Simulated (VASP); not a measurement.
# MgSe (F-43m) in VASP: further runs

The runs below take MgSe through single point, with PBE, PBEsol.

All numbers are computed with VASP 6.6.1; they aren't measurements. Logs are shortened: lines on timing, memory, paths and dates and some standing lists are left out, and cuts for length are marked.

## Step 1: The cell of the first run

It takes space group F-43m (No. 216, cubic). Conventional cell: a = 5.947 Å, b = 5.947 Å, c = 5.947 Å, α = 90.00°, β = 90.00°, γ = 90.00°. Within 3.4 Å of Mg (site symmetry -43m) lie 4 Se at 2.58 Å. Within 3.4 Å of Se (site symmetry -43m) lie 4 Mg at 2.58 Å.

## Step 2: Single point, PBE

The input, INCAR:

```
ALGO = Normal
EDIFF = 1E-6
ENCUT = 600
GGA = PE
GGA_COMPAT = False
ISIF = 2
ISMEAR = 0
LASPH = True
LCHARG = False
LREAL = False
LWAVE = False
NBANDS = 11
NELM = 120
PREC = Accurate
SIGMA = 0.01
```

The input, KPOINTS:

```
k-points
0
Gamma
  2 2 2
```

The input, POSCAR:

```
MgSe
1.0
    0.0000000000      2.9735414855      2.9735414855
    2.9735414855      0.0000000000      2.9735414855
    2.9735414855      2.9735414855      0.0000000000
Mg Se
1 1
Direct
    0.0000000000      0.0000000000      0.0000000000
    0.2500000000      0.2500000000      0.2500000000
```

Potentials or basis: VASP PAW PBE potentials, release 64 (Mg, Se).

Run with:

```
$ cat potpaw_PBE.64/Mg/POTCAR potpaw_PBE.64/Se/POTCAR > POTCAR
$ mpirun -np 1 vasp_std > vasp.out
```

OUTCAR:

```text
EDIFF = 1E-6
   ENCUT = 600
   GGA = PE
   ISIF = 2
   ISMEAR = 0
   LASPH = True
   LREAL = False
   NELM = 120
   PREC = Accurate

 ion  position               nearest neighbor table
   1  0.000  0.000  0.000-   2 2.58   2 2.58   2 2.58   2 2.58
   2  0.250  0.250  0.250-   1 2.58   1 2.58   1 2.58   1 2.58

  LATTYP: Found a face centered cubic cell.
 ALAT       =     5.9470829710

  Lattice vectors:

 A1 = (   0.0000000000,   2.9735414855,   2.9735414855)
 A2 = (   2.9735414855,   0.0000000000,   2.9735414855)
 A3 = (   2.9735414855,   2.9735414855,   0.0000000000)

Analysis of symmetry for initial positions (statically):
=====================================================================
 Subroutine PRICEL returns:
 Original cell was already a primitive cell.

 Routine SETGRP: Setting up the symmetry group for a
 face centered cubic supercell.

 Subroutine GETGRP returns: Found 24 space group operations
 (whereof 24 operations were pure point group operations)
 out of a pool of 48 trial point group operations.

The static configuration has the point symmetry T_d .

Analysis of symmetry for dynamics (positions and initial velocities):
=====================================================================
 Subroutine PRICEL returns:
 Original cell was already a primitive cell.

 Routine SETGRP: Setting up the symmetry group for a
 face centered cubic supercell.

 Subroutine GETGRP returns: Found 24 space group operations
 (whereof 24 operations were pure point group operations)
 out of a pool of 48 trial point group operations.

The dynamic configuration has the point symmetry T_d .

 Subroutine INISYM returns: Found 24 space group operations
 (whereof 24 operations are pure point group operations),
 and found     1 'primitive' translations

----------------------------------------------------------------------------------------

                                     Primitive cell

  volume of cell :      52.5838

  direct lattice vectors                    reciprocal lattice vectors
     0.000000000  2.973541486  2.973541486    -0.168149663  0.168149663  0.168149663
     2.973541486  0.000000000  2.973541486     0.168149663 -0.168149663  0.168149663
     2.973541486  2.973541486  0.000000000     0.168149663  0.168149663 -0.168149663

  length of vectors
     4.205222697  4.205222697  4.205222697     0.291243760  0.291243760  0.291243760

  position of ions in fractional coordinates (direct lattice)
     0.000000000  0.000000000  0.000000000
     0.250000000  0.250000000  0.250000000

  ion indices of the primitive-cell ions
   primitive index   ion index
                 1           1
                 2           2

----------------------------------------------------------------------------------------

 KPOINTS: k-points

Automatic generation of k-mesh.
 Grid dimensions read from file:
 generate k-points for:    2    2    2

 Generating k-lattice:

  Cartesian coordinates                     Fractional coordinates (reciprocal lattice)
    -0.084074832  0.084074832  0.084074832     0.500000000  0.000000000  0.000000000
     0.084074832 -0.084074832  0.084074832     0.000000000  0.500000000  0.000000000
     0.084074832  0.084074832 -0.084074832     0.000000000  0.000000000  0.500000000

  Length of vectors
     0.145621880  0.145621880  0.145621880

  Shift w.r.t. Gamma in fractional coordinates (k-lattice)
     0.000000000  0.000000000  0.000000000

 Subroutine IBZKPT returns following result:
 ===========================================

 Found      3 irreducible k-points:

 Following reciprocal coordinates:
            Coordinates               Weight
  0.000000  0.000000  0.000000      1.000000
  0.500000  0.000000  0.000000      4.000000
  0.500000  0.500000  0.000000      3.000000
   k-points           NKPTS =      3   k-points in BZ     NKDIM =      3   number of bands    NBANDS=     11
   number of dos      NEDOS =    301   number of ions     NIONS =      2
   total plane-waves  NPLWV =  46656
   dimension x,y,z NGX =    36 NGY =   36 NGZ =   36
   dimension x,y,z NGXF=    72 NGYF=   72 NGZF=   72
   ions per type =               1   1
   NGX,Y,Z   is equivalent  to a cutoff of  14.23, 14.23, 14.23 a.u.
   NGXF,Y,Z  is equivalent  to a cutoff of  28.46, 28.46, 28.46 a.u.
 SYSTEM =  unknown system
   PREC   = accura    normal or accurate (medium, high low for compatibility)
   ISTART =      0    job   : 0-new  1-cont  2-samecut
   ICHARG =      2    charge: 1-file 2-atom 10-const
   ISPIN  =      1    spin polarized calculation?
   LNONCOLLINEAR =      F non collinear calculations
   LSORBIT =      F    spin-orbit coupling
   LASPH  =      T    aspherical Exc in radial PAW
   ENCUT  =  600.0 eV  44.10 Ry    6.64 a.u.   8.40  8.40  8.40*2*pi/ulx,y,z
   NELM   =    120;   NELMIN=  2; NELMDL= -5     # of ELM steps
   EDIFF  = 0.1E-05   stopping-criterion for ELM
   LREAL  =      F    real-space projection
   EDIFFG = 0.1E-04   stopping-criterion for IOM
   NSW    =      0    number of steps for IOM
   IBRION =     -1    ionic relax: 0-MD 1-quasi-New 2-CG
   NFREE  =      0    steps in history (QN), initial steepest desc. (CG)
   ISIF   =      2    stress and relaxation
   ISYM   =      2    0-nonsym 1-usesym 2-fastsym
   POTIM  = 0.5000    time-step for ionic-motion
   TEBEG  =    0.0;   TEEND  =   0.0 temperature during run
   PSTRESS=    0.0 pullay stress
   NELECT =       8.0000    total number of electrons
   NUPDOWN=      -1.0000    fix difference up-down
   EMIN   =  10.00;   EMAX   =-10.00  energy-range for DOS
   EFERMI =   0.00;   METHOD = LEGACY
   ISMEAR =     0;   SIGMA  =   0.01  broadening in eV -4-tet -1-fermi 0-gaus
   EFERMI_NEDOS =   21; number of points for ismear=-14 and -15
   IALGO  =     38    algorithm
   IMIX   =      4    mixing-type and parameters
     AMIX     =   0.40;   BMIX     =  1.00
     AMIX_MAG =   1.60;   BMIX_MAG =  1.00
  volume/ion in A,a.u.               =      26.29       177.43
  Fermi-wavevector in a.u.,A,eV,Ry     =   0.873952  1.651529 10.392018  0.763792
  Thomas-Fermi vector in A             =   1.993415
   LORBIT       =      0    0 simple, 1 ext, 2 COOP (PROOUT), +10 PAW based schemes
   GGA     = PE    functional components
   LHFCALC =     F    Hartree Fock is set to
   AEXX    =    0.0000 exact exchange contribution
   IVDW    =     0    specifies the selected vdW correction
   LEPSILON=     F    determine dielectric tensor
   LRPA    =     F    only Hartree local field effects (RPA)
 non-spin polarized calculation
 Gauss-broadening in eV      SIGMA  =   0.01
  energy-cutoff  :      600.00
  volume of cell :       52.58
 maximum number of plane-waves:      1807
 NGX is ok and might be reduce to    36
   NGX = 17   NGY = 17   NGZ = 17

 number of electron       8.0000000 magnetization

 Free energy of the ion-electron system (eV)
  ---------------------------------------------------
  ext. energy  EPLUGINS =         0.00000000
  ---------------------------------------------------
  free energy    TOTEN  =        -6.67270491 eV

  energy without entropy =       -6.67270491  energy(sigma->0) =       -6.67270491

 E-fermi :   1.0076     XC(G=0):  -8.0370

 val. band max:        0.9574178944   @ k =   0.0000   0.0000   0.0000
 cond. band min:       3.5083675415   @ k =   0.0000   0.0000   0.0000
 fundamental gap:      2.5509496471
 Fermi energy:         1.0076486160

 k-point     1 :       0.0000    0.0000    0.0000
  band No.  band energies     occupation
      1     -10.5918      2.00000
      2       0.9574      2.00000
      3       0.9574      2.00000
      4       0.9574      2.00000
      5       3.5084      0.00000
      6       7.8849      0.00000
      7       7.8849      0.00000
      8       7.8849      0.00000
      9      11.0703      0.00000
     10      11.0703      0.00000
     11      12.4729      0.00000

 k-point     2 :       0.5000    0.0000    0.0000
  band No.  band energies     occupation
      1     -10.0090      2.00000
      2      -2.3378      2.00000
      3       0.5784      2.00000
      4       0.5784      2.00000
      5       5.0332      0.00000
      6       7.7073      0.00000
      7       7.7073      0.00000
      8       9.1015      0.00000
      9      12.4480      0.00000
     10      13.5935      0.00000
     11      13.5935      0.00000

 k-point     3 :       0.5000    0.5000    0.0000
  band No.  band energies     occupation
      1      -9.8180      2.00000
      2      -2.0661      2.00000
      3      -0.1887      2.00000
      4      -0.1887      2.00000
      5       4.2463      0.00000
      6       5.6797      0.00000
      7      11.6683      0.00000
      8      12.1114      0.00000
      9      12.1114      0.00000
     10      14.3935      0.00000
     11      14.3936      0.00000

------------------------ aborting loop because EDIFF is reached ----------------------------------------

  FORCE on cell =-STRESS in cart. coord.  units (eV):
  Direction    XX          YY          ZZ          XY          YZ          ZX
  --------------------------------------------------------------------------------------
  -------------------------------------------------------------------------------------
  Total        1.3949576      1.3949576      1.3949576      0.0000000     -0.0000000      0.0000000
  in kB       42.5029999     42.5029999     42.5029999      0.0000000     -0.0000000      0.0000000
  external PRESSURE =      42.5029999 kB  Pullay stress =       0.0000000 kB

 VOLUME and BASIS-vectors are now :
 -----------------------------------------------------------------------------
  energy-cutoff  :      600.00
  volume of cell :       52.58
      direct lattice vectors                 reciprocal lattice vectors
     0.000000000  2.973541486  2.973541486    -0.168149663  0.168149663  0.168149663
     2.973541486  0.000000000  2.973541486     0.168149663 -0.168149663  0.168149663
     2.973541486  2.973541486  0.000000000     0.168149663  0.168149663 -0.168149663

 POSITION                                       TOTAL-FORCE (eV/Angst)
 -----------------------------------------------------------------------------------
      0.00000      0.00000      0.00000        -0.000000     -0.000000      0.000000
      1.48677      1.48677      1.48677         0.000000      0.000000     -0.000000
 -----------------------------------------------------------------------------------
    total drift:                                0.000000      0.000000      0.000000

  FREE ENERGIE OF THE ION-ELECTRON SYSTEM (eV)
  ---------------------------------------------------
  free  energy   TOTEN  =        -6.6727049111 eV

  energy  without entropy=       -6.6727049111  energy(sigma->0) =       -6.67270491
```

It took 4 s on 1 thread of Intel Xeon 6975P-C (Granite Rapids), shared host; peak memory 0.19 GiB.

What came out:

```
Free energy            : -6.6727 eV
Pressure               : 4.3 GPa
Band gap on the k mesh : 2.55 eV, direct
```

Caveat: the k points lie up to 0.91 Å⁻¹ apart.

## Step 3: Single point, PBEsol

The input, INCAR:

```
ALGO = Normal
EDIFF = 1E-6
ENCUT = 600
GGA = PS
GGA_COMPAT = F
ISIF = 2
ISMEAR = 0
LASPH = T
LCHARG = F
LREAL = F
LWAVE = F
NBANDS = 11
NELM = 120
PREC = Accurate
SIGMA = 0.01
```

KPOINTS is that of step 2.

POSCAR is that of step 2.

Potentials or basis: VASP PAW PBE potentials, release 64 (Mg, Se).

Run with:

```
$ cat potpaw_PBE.64/Mg/POTCAR potpaw_PBE.64/Se/POTCAR > POTCAR
$ mpirun -np 1 vasp_std > vasp.out
```

Run time: 3.9 s. Hardware: 1 thread of Intel Xeon 6975P-C (Granite Rapids), shared host; peak memory 0.19 GiB.

Results (log left out):

```
Free energy            : -7.1293 eV
Pressure               : 3.0 GPa
Band gap on the k mesh : 2.39 eV, direct
```

Levels at points of the mesh, in eV from the valence-band top:
| k point | band 2 | band 3 | band 4 | band 5 | band 6 | band 7 |
| --- | --- | --- | --- | --- | --- | --- |
| (0.00, 0.00, 0.00) | 0.00 | 0.00 | 0.00 | 2.39 | 6.85 | 6.85 |
| (0.50, 0.00, 0.00) | -3.35 | -0.38 | -0.38 | 3.96 | 6.65 | 6.65 |
| (0.50, 0.50, 0.00) | -3.06 | -1.16 | -1.16 | 3.11 | 4.63 | 10.57 |

Caveat: the k points lie up to 0.91 Å⁻¹ apart; the PAW data sets were made with another functional, which shifts forces and pressure a little. As with any semilocal functional, this PBEsol gap is likely too small.

## Step 4: Single point, PBE

The input, INCAR:

```
PREC = Accurate ; ENCUT = 600
EDIFF = 1E-6 ; ISMEAR = 0
SIGMA = 0.01 ; LREAL = F
LASPH = T ; NELM = 120
ALGO = Normal ; ISIF = 2
LWAVE = F ; LCHARG = F
GGA = PE ; NBANDS = 11
GGA_COMPAT = F
```

The input, KPOINTS:

```
Automatic mesh
0
Gamma
  4 4 4
```

POSCAR is that of step 3.

Run with:

```
$ cat potpaw_PBE.64/Mg/POTCAR potpaw_PBE.64/Se/POTCAR > POTCAR
$ mpirun -np 1 vasp_std > vasp.out
```

Run time: 5 s. Hardware: 1 thread of Intel Xeon 6975P-C (Granite Rapids), shared host; peak memory 0.2 GiB.

Results (log left out):

```yaml
Free_energy: -7.4944 eV
Pressure: 1.2 GPa
Band_gap_on_the_k_mesh: 2.63 eV, direct
```

Levels at points of the mesh, in eV from the valence-band top:
| k point | band 2 | band 3 | band 4 | band 5 | band 6 | band 7 |
| --- | --- | --- | --- | --- | --- | --- |
| (0.00, 0.00, 0.00) | 0.00 | 0.00 | 0.00 | 2.63 | 7.10 | 7.10 |
| (0.50, 0.00, 0.00) | -3.21 | -0.37 | -0.37 | 4.21 | 6.92 | 6.92 |
| (0.50, 0.50, 0.00) | -2.94 | -1.11 | -1.11 | 3.43 | 4.88 | 10.71 |

Caveat: the k points lie up to 0.46 Å⁻¹ apart.

## Step 5: Single point, PBE

The input, INCAR:

```
SYSTEM = MgSe
PREC = Accurate
ENCUT = 600
EDIFF = 1E-6
ISMEAR = 0
SIGMA = 0.01
LREAL = .FALSE.
LASPH = .TRUE.
NELM = 120
ALGO = Normal
ISIF = 2
LWAVE = .FALSE.
LCHARG = .TRUE.
GGA = PE
LELF = .TRUE.
LVHAR = .TRUE.
NBANDS = 11
GGA_COMPAT = .FALSE.
```

The input, KPOINTS:

```
regular mesh
0
G
  4 4 4
  0 0 0
```

POSCAR is that of step 4.

Run with:

```
$ cat potpaw_PBE.64/Mg/POTCAR potpaw_PBE.64/Se/POTCAR > POTCAR
$ mpirun -np 1 vasp_std > vasp.out
```

It took 5.5 s on 1 thread of Intel Xeon 6975P-C (Granite Rapids), shared host; peak memory 0.2 GiB.

It converged, with:

| Property | Result |
| --- | --- |
| Free energy | -7.4944 eV |
| Pressure | 1.2 GPa |
| Band gap on the k mesh | 2.63 eV, direct |

Levels at points of the mesh, in eV from the valence-band top:
| k point | band 1 | band 2 | band 3 | band 4 | band 5 | band 6 | band 7 | band 8 |
| --- | --- | --- | --- | --- | --- | --- | --- | --- |
| (0.00, 0.00, 0.00) | -11.60 | 0.00 | 0.00 | 0.00 | 2.63 | 7.10 | 7.10 | 7.10 |
| (0.50, 0.00, 0.00) | -11.04 | -3.21 | -0.37 | -0.37 | 4.21 | 6.92 | 6.92 | 8.18 |
| (0.50, 0.50, 0.00) | -10.86 | -2.94 | -1.11 | -1.11 | 3.43 | 4.88 | 10.71 | 11.26 |

Caveat: the k points lie up to 0.46 Å⁻¹ apart.

## Step 6: Overview

```csv
level,k mesh,gap on the mesh (eV),pressure (GPa)
PBE,2 × 2 × 2,2.55,4.3
PBEsol,2 × 2 × 2,2.39,3.0
PBE,4 × 4 × 4,2.63,1.2
```

Alike in all rows: task single point; potentials or basis VASP PAW PBE potentials, release 64 (Mg, Se); no spin polarisation; cell as given; cutoff (eV) 600; smearing gaussian 0.01 eV.

Caveats: all runs use coarse meshes; the PAW data sets were made with another functional, which shifts forces and pressure a little (some runs).

Absolute energies hang on the potentials; compare differences alone.
